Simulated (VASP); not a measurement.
Write the native input for VASP 6.6.1 that does the following.

| Quantity | Value |
| --- | --- |
| Task | single point |
| Functional | r2SCAN |
| Potentials or basis | VASP PAW PBE potentials, release 64 (W_sv, Se) |
| Cutoff | 520 eV |
| k mesh | 12 × 12 × 2 |
| Occupations | gaussian, width 0.02 eV |
| Spin | no spin polarisation |
| Dipole correction | no |
| Further INCAR settings | ALGO = Normal; EDIFF = 1e-06; NBANDS = 35 |

WSe2:

```xyz
6
Lattice="3.4146 0.0000 0.0000 -1.7073 2.9571 0.0000 0.0000 0.0000 13.5316" Properties=species:S:1:pos:R:3 pbc="T T T"
W     1.7073    0.9857   10.1487
W     0.0000    1.9714    3.3829
Se    0.0000    1.9714   11.7767
Se    1.7073    0.9857    5.0109
Se    0.0000    1.9714    8.5208
Se    1.7073    0.9857    1.7549
```

This cell differs from its parent crystal: biaxial strain in the a-b plane: +3.0 %, then relaxed in part.

One way to write it, as run:

POSCAR

```
WSe2
1.0
    3.4145691052      0.0000000000      0.0000000000
   -1.7072845526      2.9571035881      0.0000000000
    0.0000000000      0.0000000000     13.5316160823
W Se
2 4
Direct
    0.6666666667      0.3333333333      0.7500000000
    0.3333333333      0.6666666667      0.2500000000
    0.3333333333      0.6666666667      0.8703078382
    0.6666666667      0.3333333333      0.3703078382
    0.3333333333      0.6666666667      0.6296921618
    0.6666666667      0.3333333333      0.1296921618
```

INCAR.step1

```
SYSTEM = WSe2
  ALGO = Normal
  EDIFF = 1E-4
  ENCUT = 520
  GGA = PE
  ISMEAR = 0
  LASPH = .TRUE.
  LCHARG = .FALSE.
  LREAL = .FALSE.
  LWAVE = .TRUE.
  NBANDS = 35
  NELM = 100
  PREC = Accurate
  SIGMA = 0.02
```

INCAR.step2

```
SYSTEM = WSe2
  ALGO = Normal
  EDIFF = 1E-6
  ENCUT = 520
  ISIF = 2
  ISMEAR = 0
  ISTART = 1
  LASPH = .TRUE.
  LCHARG = .FALSE.
  LMIXTAU = .TRUE.
  LREAL = .FALSE.
  LWAVE = .FALSE.
  METAGGA = R2SCAN
  NBANDS = 35
  NELM = 100
  PREC = Accurate
  SIGMA = 0.02
```

KPOINTS

```
k-points
0
G
  12 12 2
  0 0 0
```

Potentials or basis: VASP PAW PBE potentials, release 64 (W_sv, Se).

Launch:

```console
$ cat potpaw_PBE.64/W_sv/POTCAR potpaw_PBE.64/Se/POTCAR > POTCAR
$ cp INCAR.step1 INCAR
$ mpirun -np 1 vasp_std > vasp.out
$ cp INCAR.step2 INCAR
$ mpirun -np 1 vasp_std > vasp.out
```

It gave:

* Pressure: -3.8 GPa
* Largest force: 0.038 eV/Å
* Band gap on the k mesh: 0.81 eV (least direct gap 1.26 eV)

Caveat: the cell differs from its parent crystal (biaxial strain in the a-b plane: +3.0 %, then relaxed in part); the stress differs along the axes, from -6 to 0 GPa; the PAW data sets were made with another functional, which shifts forces and pressure a little; spin-orbit coupling is left out, which moves the levels of the heavy elements.

Run time: 25 min on 1 thread of Intel Xeon 8259CL, on a shared host, peak memory 0.4 GiB.
